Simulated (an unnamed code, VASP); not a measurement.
## FeCo3: VASP beside the unnamed code

```
Fe Co
1.0
     2.40425    0.00000    0.00000
     0.00000    2.40425    0.00000
     0.00000    0.00000    6.82888
Fe Co
1 3
Direct
  0.00000 0.00000 0.00000
  0.50000 0.50000 0.75232
  0.00000 0.00000 0.50000
  0.50000 0.50000 0.24768
```

Alike in both runs: functional PBEsol; k mesh 16 × 16 × 6; occupations gaussian, width 0.1 eV; no spin polarisation.

The unnamed code relaxed the structure, and its values are those at the end. VASP's run is a single point on that final structure, the one shown.

|  | VASP | unnamed code |
| --- | --- | --- |
| version | VASP 6.6.1 | unnamed code |
| potentials or method | VASP PAW PBE potentials, release 64 (Fe, Co) | scalar-relativistic, plane waves, PAW |
| plane-wave cutoff (eV) | 520 | 420 |
| valence electrons in the cell | 35 | 67 |

VASP gave:

```
gap on the k mesh at the Fermi level (eV) : none
pressure (GPa)                            : -0.8
rms of the force components (eV/Å)        : 0.006
```

Q: What did the unnamed code give for the same quantities?

A: gap on the k mesh at the Fermi level (eV): none; pressure (GPa): 0.0; rms of the force components (eV/Å): 0.000.

VASP's potentials were made for PBE, not for PBEsol. A gap of «none» marks a metal or a gap that the smearing closes. VASP's potentials hold 35 valence electrons a cell and the unnamed code's 67, so a difference there can come from the potentials and not from the codes.

Run times:

|  | VASP | unnamed code |
| --- | --- | --- |
| wall time | not given | 110 s |
| run on | 1 core | 1 thread |
| processor | AMD EPYC 9R45 (Zen 5) | Intel Xeon Platinum 8259CL (Skylake/Cascade Lake) |
| launch command | `mpirun -np 1 vasp_std > vasp.out` | `dft run input.yaml --threads 1 --pin off --max-ram 2560MiB --backend cpu --events-out ev --progress --plain --runs-dir out` |

Each time is that of a single run on a host shared with other jobs, which can slow it. The unnamed code's time covers its whole relaxation, of 7 steps. The unnamed code was a development build.
